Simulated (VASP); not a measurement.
# VSeS3 (Pm-3m) in VASP: further runs

The runs below take VSeS3 through single point, relaxation of cell and atoms, with PBE.

Everything below comes from runs of VASP 6.6.1. Logs are shortened: lines on timing, memory, paths and dates and some standing lists are left out, and cuts for length are marked.

### 1 The cell of the first run

The structure is cubic, space group Pm-3m (No. 221). Conventional cell: a = 4.557 Å, b = 4.557 Å, c = 4.557 Å, α = 90.00°, β = 90.00°, γ = 90.00°. Within 3.0 Å of V (site symmetry m-3m) lie 6 S at 2.28 Å. Within 4.2 Å of Se (site symmetry m-3m) lie 12 S at 3.22 Å and 8 V at 3.95 Å. Within 3.0 Å of S (site symmetry 4/mmm) lie 2 V at 2.28 Å.

The cell was generated, and may not be a known phase.

### 2 Single point, PBE

The input, INCAR:

```
PREC     = Accurate       # precision mode
ENCUT    = 500            # plane-wave cutoff, eV
EDIFF    = 1E-6           # SCF threshold, eV
ISMEAR   = 0              # smearing method
SIGMA    = 0.1            # smearing width, eV
LREAL    = False          # projectors in reciprocal space
LASPH    = True           # aspherical terms in the spheres
NELM     = 120            # most SCF steps
ALGO     = Normal         # electronic algorithm
ISIF     = 2              # what is computed and relaxed
LWAVE    = False          # write WAVECAR
LCHARG   = True           # write CHGCAR
GGA      = PE             # functional
LELF     = True           # ELF
LVHAR    = True         
NBANDS   = 26             # bands
GGA_COMPAT= False
```

The input, KPOINTS:

```
Automatic mesh
0
Gamma
  8 8 8
```

The input, POSCAR:

```
VSeS3
1.0
    4.5570979734      0.0000000000      0.0000000000
    0.0000000000      4.5570979734      0.0000000000
    0.0000000000      0.0000000000      4.5570979734
V Se S
1 1 3
Direct
    0.0000000000      0.0000000000      0.0000000000
    0.5000000000      0.5000000000      0.5000000000
    0.5000000000      0.0000000000      0.0000000000
    0.0000000000      0.5000000000      0.0000000000
    0.0000000000      0.0000000000      0.5000000000
```

Potentials or basis: VASP PAW PBE potentials, release 64 (V_sv, Se, S).

Started as:

```
$ cat potpaw_PBE.64/V_sv/POTCAR potpaw_PBE.64/Se/POTCAR potpaw_PBE.64/S/POTCAR > POTCAR
$ mpirun -np 1 vasp_std > vasp.out
```

OUTCAR:

```text
PREC = Accurate
   ENCUT = 500
   EDIFF = 1E-6
   ISMEAR = 0
   LREAL = False
   LASPH = True
   NELM = 120
   ISIF = 2
   GGA = PE

 ion  position               nearest neighbor table
   1  0.000  0.000  0.000-   3 2.28   4 2.28   5 2.28   5 2.28   4 2.28   3 2.28
   2  0.500  0.500  0.500-
   3  0.500  0.000  0.000-   1 2.28   1 2.28
   4  0.000  0.500  0.000-   1 2.28   1 2.28
   5  0.000  0.000  0.500-   1 2.28   1 2.28

  LATTYP: Found a simple cubic cell.
 ALAT       =     4.5570979734

  Lattice vectors:

 A1 = (   4.5570979734,   0.0000000000,   0.0000000000)
 A2 = (   0.0000000000,   4.5570979734,   0.0000000000)
 A3 = (   0.0000000000,   0.0000000000,   4.5570979734)

Analysis of symmetry for initial positions (statically):
=====================================================================
 Subroutine PRICEL returns:
 Original cell was already a primitive cell.

 Routine SETGRP: Setting up the symmetry group for a
 simple cubic supercell.

 Subroutine GETGRP returns: Found 48 space group operations
 (whereof 48 operations were pure point group operations)
 out of a pool of 48 trial point group operations.

The static configuration has the point symmetry O_h .

Analysis of symmetry for dynamics (positions and initial velocities):
=====================================================================
 Subroutine PRICEL returns:
 Original cell was already a primitive cell.

 Routine SETGRP: Setting up the symmetry group for a
 simple cubic supercell.

 Subroutine GETGRP returns: Found 48 space group operations
 (whereof 48 operations were pure point group operations)
 out of a pool of 48 trial point group operations.

The dynamic configuration has the point symmetry O_h .

 Subroutine INISYM returns: Found 48 space group operations
 (whereof 48 operations are pure point group operations),
 and found     1 'primitive' translations

----------------------------------------------------------------------------------------

                                     Primitive cell

  volume of cell :      94.6379

  direct lattice vectors                    reciprocal lattice vectors
     4.557097973  0.000000000  0.000000000     0.219437898  0.000000000  0.000000000
     0.000000000  4.557097973  0.000000000     0.000000000  0.219437898  0.000000000
[... 84 lines left out ...]
   ICHARG =      2    charge: 1-file 2-atom 10-const
   ISPIN  =      1    spin polarized calculation?
   LNONCOLLINEAR =      F non collinear calculations
   LSORBIT =      F    spin-orbit coupling
   LASPH  =      T    aspherical Exc in radial PAW
   ENCUT  =  500.0 eV  36.75 Ry    6.06 a.u.   8.31  8.31  8.31*2*pi/ulx,y,z
   NELM   =    120;   NELMIN=  2; NELMDL= -5     # of ELM steps
   EDIFF  = 0.1E-05   stopping-criterion for ELM
   LREAL  =      F    real-space projection
   EDIFFG = 0.1E-04   stopping-criterion for IOM
   NSW    =      0    number of steps for IOM
   IBRION =     -1    ionic relax: 0-MD 1-quasi-New 2-CG
   NFREE  =      0    steps in history (QN), initial steepest desc. (CG)
   ISIF   =      2    stress and relaxation
   ISYM   =      2    0-nonsym 1-usesym 2-fastsym
   POTIM  = 0.5000    time-step for ionic-motion
   TEBEG  =    0.0;   TEEND  =   0.0 temperature during run
   PSTRESS=    0.0 pullay stress
   NELECT =      37.0000    total number of electrons
   NUPDOWN=      -1.0000    fix difference up-down
   EMIN   =  10.00;   EMAX   =-10.00  energy-range for DOS
   EFERMI =   0.00;   METHOD = LEGACY
   ISMEAR =     0;   SIGMA  =   0.10  broadening in eV -4-tet -1-fermi 0-gaus
   EFERMI_NEDOS =   21; number of points for ismear=-14 and -15
   IALGO  =     38    algorithm
   IMIX   =      4    mixing-type and parameters
     AMIX     =   0.40;   BMIX     =  1.00
     AMIX_MAG =   1.60;   BMIX_MAG =  1.00
  volume/ion in A,a.u.               =      18.93       127.73
  Fermi-wavevector in a.u.,A,eV,Ry     =   1.197072  2.262139 19.496904  1.432982
  Thomas-Fermi vector in A             =   2.332996
   LORBIT       =      0    0 simple, 1 ext, 2 COOP (PROOUT), +10 PAW based schemes
   GGA     = PE    functional components
   LHFCALC =     F    Hartree Fock is set to
   AEXX    =    0.0000 exact exchange contribution
   IVDW    =     0    specifies the selected vdW correction
   LEPSILON=     F    determine dielectric tensor
   LRPA    =     F    only Hartree local field effects (RPA)
 non-spin polarized calculation
 Gauss-broadening in eV      SIGMA  =   0.10
  energy-cutoff  :      500.00
  volume of cell :       94.64
 maximum number of plane-waves:      2469
 NGX is ok and might be reduce to    36
   NGX = 17   NGY = 17   NGZ = 17

 number of electron      36.9999989 magnetization

 Free energy of the ion-electron system (eV)
  ---------------------------------------------------
  ext. energy  EPLUGINS =         0.00000000
  ---------------------------------------------------
  free energy    TOTEN  =       -24.09288827 eV

  energy without entropy =      -24.06029816  energy(sigma->0) =      -24.07659322

 E-fermi :   5.1843     XC(G=0): -10.3738

 val. band max:        5.1695456471   @ k =   0.3750   0.0000   0.0000
 cond. band min:       5.1857202409   @ k =   0.5000   0.5000   0.5000
 fundamental gap:      0.0161745938
 Fermi energy:         5.1843404377

 k-point     1 :       0.0000    0.0000    0.0000
  band No.  band energies     occupation
      1     -59.5127      2.00000
      2     -33.3838      2.00000
      3     -33.3838      2.00000
      4     -33.3838      2.00000
      5      -9.3147      2.00000
      6      -6.8526      2.00000
[... 685 lines left out ...]
     25      10.2900      0.00000
     26      13.5643      0.00000

 [... further k-points ...]
[... 5 lines left out ...]
  --------------------------------------------------------------------------------------
  -------------------------------------------------------------------------------------
  Total        0.0026073      0.0026073      0.0026073     -0.0000000      0.0000000     -0.0000000
  in kB        0.0441403      0.0441403      0.0441403     -0.0000000      0.0000000     -0.0000000
  external PRESSURE =       0.0441403 kB  Pullay stress =       0.0000000 kB

 VOLUME and BASIS-vectors are now :
 -----------------------------------------------------------------------------
  energy-cutoff  :      500.00
  volume of cell :       94.64
      direct lattice vectors                 reciprocal lattice vectors
     4.557097973  0.000000000  0.000000000     0.219437898  0.000000000  0.000000000
     0.000000000  4.557097973  0.000000000     0.000000000  0.219437898  0.000000000
     0.000000000  0.000000000  4.557097973     0.000000000  0.000000000  0.219437898

 POSITION                                       TOTAL-FORCE (eV/Angst)
 -----------------------------------------------------------------------------------
      0.00000      0.00000      0.00000         0.000000      0.000000      0.000000
      2.27855      2.27855      2.27855         0.000000      0.000000      0.000000
      2.27855      0.00000      0.00000         0.000000      0.000000      0.000000
      0.00000      2.27855      0.00000         0.000000      0.000000      0.000000
      0.00000      0.00000      2.27855         0.000000      0.000000      0.000000
 -----------------------------------------------------------------------------------
    total drift:                               -0.000000      0.000000     -0.000000

  FREE ENERGIE OF THE ION-ELECTRON SYSTEM (eV)
  ---------------------------------------------------
  free  energy   TOTEN  =       -24.0928882657 eV

  energy  without entropy=      -24.0602981643  energy(sigma->0) =      -24.07659322
```

Wall time 2.6 min (1 thread of Intel Xeon 8259CL, shared host); peak memory 0.22 GiB.

What came out:

```
Free energy            : -24.0929 eV
Pressure               : 0.0 GPa
Band gap on the k mesh : zero (an odd number of electrons rules out a gap without spin polarisation)
```

Levels at points of the mesh, in eV from the Fermi level:
```
           k point  band 16  band 17  band 18  band 19  band 20  band 21
(0.00, 0.00, 0.00)    -1.23    -1.23    -0.64    -0.64    -0.64     0.83
(0.50, 0.00, 0.00)    -1.17    -0.66    -0.66    -0.59    -0.23    -0.23
(0.50, 0.50, 0.00)    -3.01    -1.29     0.32     0.96     0.96     1.43
(0.50, 0.50, 0.50)     0.00     0.00     0.38     0.38     0.38     2.56
```

Caveat: an odd number of electrons without spin polarisation forces a metal; a magnetic or distorted state may lie lower; the run has no spin polarisation. With open d or f shells a metallic result of PBE can be an artefact of self-interaction; +U or a hybrid may open a gap.

### 3 Single point, PBE, collinear spin, ferromagnetic start

This run uses another cell than the first one, of 18.29 Å³/atom.

The input, INCAR:

```
SYSTEM = VSeS3
PREC = Accurate
ENCUT = 500
EDIFF = 1E-6
ISMEAR = 0
SIGMA = 0.1
LREAL = .FALSE.
LASPH = .TRUE.
NELM = 200
ALGO = Normal
ISIF = 2
LWAVE = .FALSE.
LCHARG = .TRUE.
ISPIN = 2
MAGMOM = 2 0 0 0 0
LORBIT = 11
LMAXMIX = 4
GGA = PE
LELF = .TRUE.
LVHAR = .TRUE.
NBANDS = 30
GGA_COMPAT = .FALSE.
```

The input, KPOINTS:

```
Automatic mesh
0
G
  4 4 4
  0 0 0
```

Changes to POSCAR since step 2:

```diff
@@ -2,5 +2,5 @@
 1.0
-    4.5570979734      0.0000000000      0.0000000000
-    0.0000000000      4.5570979734      0.0000000000
-    0.0000000000      0.0000000000      4.5570979734
+    4.5050893300      0.0000000000      0.0000000000
+    0.0000000000      4.5050893300      0.0000000000
+    0.0000000000      0.0000000000      4.5050893300
 V Se S
```

Potentials or basis: VASP PAW PBE potentials, release 64 (V_sv, Se, S).

Started as:

```
$ cat potpaw_PBE.64/V_sv/POTCAR potpaw_PBE.64/Se/POTCAR potpaw_PBE.64/S/POTCAR > POTCAR
$ mpirun -np 1 vasp_std > vasp.out
```

OUTCAR:

```text
SYSTEM = VSeS3
   PREC = Accurate
   ENCUT = 500
   EDIFF = 1E-6
   ISMEAR = 0
   LREAL = .FALSE.
   LASPH = .TRUE.
   NELM = 200
   ISIF = 2
   ISPIN = 2
   LORBIT = 11
   GGA = PE

 ion  position               nearest neighbor table
   1  0.000  0.000  0.000-   3 2.25   4 2.25   5 2.25   5 2.25   4 2.25   3 2.25
   2  0.500  0.500  0.500-
   3  0.500  0.000  0.000-   1 2.25   1 2.25
   4  0.000  0.500  0.000-   1 2.25   1 2.25
   5  0.000  0.000  0.500-   1 2.25   1 2.25

  LATTYP: Found a simple cubic cell.
 ALAT       =     4.5050893300

  Lattice vectors:

 A1 = (   4.5050893300,   0.0000000000,   0.0000000000)
 A2 = (   0.0000000000,   4.5050893300,   0.0000000000)
 A3 = (   0.0000000000,   0.0000000000,   4.5050893300)

Analysis of symmetry for initial positions (statically):
[... 854 lines left out ...]

  FORCE on cell =-STRESS in cart. coord.  units (eV):
  Direction    XX          YY          ZZ          XY          YZ          ZX
  --------------------------------------------------------------------------------------
  -------------------------------------------------------------------------------------
  Total        1.6415971      1.6415971      1.6415971      0.0000000      0.0000000     -0.0000000
  in kB       28.7651696     28.7651696     28.7651696      0.0000000      0.0000000     -0.0000000
  external PRESSURE =      28.7651696 kB  Pullay stress =       0.0000000 kB

 VOLUME and BASIS-vectors are now :
 -----------------------------------------------------------------------------
  energy-cutoff  :      500.00
  volume of cell :       91.43
      direct lattice vectors                 reciprocal lattice vectors
     4.505089330  0.000000000  0.000000000     0.221971181  0.000000000  0.000000000
     0.000000000  4.505089330  0.000000000     0.000000000  0.221971181  0.000000000
     0.000000000  0.000000000  4.505089330     0.000000000  0.000000000  0.221971181

 POSITION                                       TOTAL-FORCE (eV/Angst)
 -----------------------------------------------------------------------------------
      0.00000      0.00000      0.00000         0.000000      0.000000      0.000000
      2.25254      2.25254      2.25254         0.000000      0.000000      0.000000
      2.25254      0.00000      0.00000         0.000000      0.000000      0.000000
      0.00000      2.25254      0.00000         0.000000      0.000000      0.000000
      0.00000      0.00000      2.25254         0.000000      0.000000      0.000000
 -----------------------------------------------------------------------------------
    total drift:                               -0.000000      0.000000     -0.000000

  FREE ENERGIE OF THE ION-ELECTRON SYSTEM (eV)
  ---------------------------------------------------
  free  energy   TOTEN  =       -24.1560069565 eV

  energy  without entropy=      -24.1288355977  energy(sigma->0) =      -24.14242128

 total charge

# of ion       s       p       d       tot
------------------------------------------
    1        2.272   6.290   3.153  11.716
    2        1.525   2.024   0.022   3.571
    3        1.376   2.281   0.000   3.657
    4        1.376   2.281   0.000   3.657
    5        1.376   2.281   0.000   3.657
--------------------------------------------------
tot          7.925  15.157   3.176  26.257

 magnetization (x)

# of ion       s       p       d       tot
------------------------------------------
    1       -0.000  -0.000  -0.000  -0.000
    2       -0.000  -0.000  -0.000  -0.000
    3        0.000   0.000   0.000   0.000
    4        0.000   0.000   0.000   0.000
    5        0.000   0.000   0.000   0.000
--------------------------------------------------
tot         -0.000  -0.000  -0.000  -0.000
```

OSZICAR:

```text
N       E                     dE             d eps       ncg     rms          rms(c)
DAV:   1     0.279634899916E+03    0.27963E+03   -0.16670E+04  1256   0.111E+03
DAV:   2    -0.867035487319E+01   -0.28831E+03   -0.27708E+03  1330   0.291E+02
DAV:   3    -0.272924162091E+02   -0.18622E+02   -0.18310E+02  1484   0.749E+01
DAV:   4    -0.275917196886E+02   -0.29930E+00   -0.29855E+00  1390   0.100E+01
DAV:   5    -0.275969891896E+02   -0.52695E-02   -0.52684E-02  1464   0.136E+00    0.301E+01
DAV:   6    -0.379473412801E+02   -0.10350E+02   -0.13201E+02  1272   0.480E+01    0.409E+01
DAV:   7    -0.251750075991E+02    0.12772E+02   -0.61657E+01  1320   0.694E+01    0.147E+01
DAV:   8    -0.243801625067E+02    0.79485E+00   -0.54599E+00  1330   0.978E+00    0.699E+00
DAV:   9    -0.241706547499E+02    0.20951E+00   -0.72370E-01  1322   0.578E+00    0.168E+00
DAV:  10    -0.241585763622E+02    0.12078E-01   -0.88404E-02  1356   0.155E+00    0.818E-01
DAV:  11    -0.241559599495E+02    0.26164E-02   -0.11579E-02  1386   0.620E-01    0.364E-01
DAV:  12    -0.241559722030E+02   -0.12254E-04   -0.10800E-03  1406   0.215E-01    0.184E-01
DAV:  13    -0.241560408664E+02   -0.68663E-04   -0.21482E-04  1388   0.886E-02    0.903E-02
DAV:  14    -0.241560058681E+02    0.34998E-04   -0.27434E-04  1352   0.105E-01    0.287E-02
DAV:  15    -0.241560097092E+02   -0.38411E-05   -0.81286E-06  1330   0.158E-02    0.231E-02
DAV:  16    -0.241560070306E+02    0.26786E-05   -0.58734E-06  1268   0.159E-02    0.775E-03
DAV:  17    -0.241560069565E+02    0.74082E-07   -0.13567E-06   862   0.843E-03
   1 F= -.24156007E+02 E0= -.24142421E+02  d E =-.271714E-01  mag=    -0.0006
```

stdout:

```text
POSCAR found type information on POSCAR V SeS
 POSCAR found :  3 types and       5 ions
 scaLAPACK will be used
 LDA part: xc-table for (Slater+PW92), standard interpolation
 POSCAR, INCAR and KPOINTS ok, starting setup
 FFT: planning ... GRIDC
 FFT: planning ... GRID_SOFT
 FFT: planning ... GRID
 WAVECAR not read
 entering main loop
```

It took 2.5 min on 1 thread of Intel Xeon 8259CL, shared host; peak memory 0.23 GiB.

What came out:

| Property | Result |
| --- | --- |
| Free energy | -24.1560 eV |
| Pressure | 2.9 GPa |
| Net moment | 0.00 μB per cell |
| Valence electrons inside the program's atomic spheres | V 11.72; Se 3.57; S 3.66 |

Caveat: the moments typed at the start vanished in this run.

[end of part 1 of 2]

The gap in the log of VASP goes by the Fermi energy; the results here count the filled bands.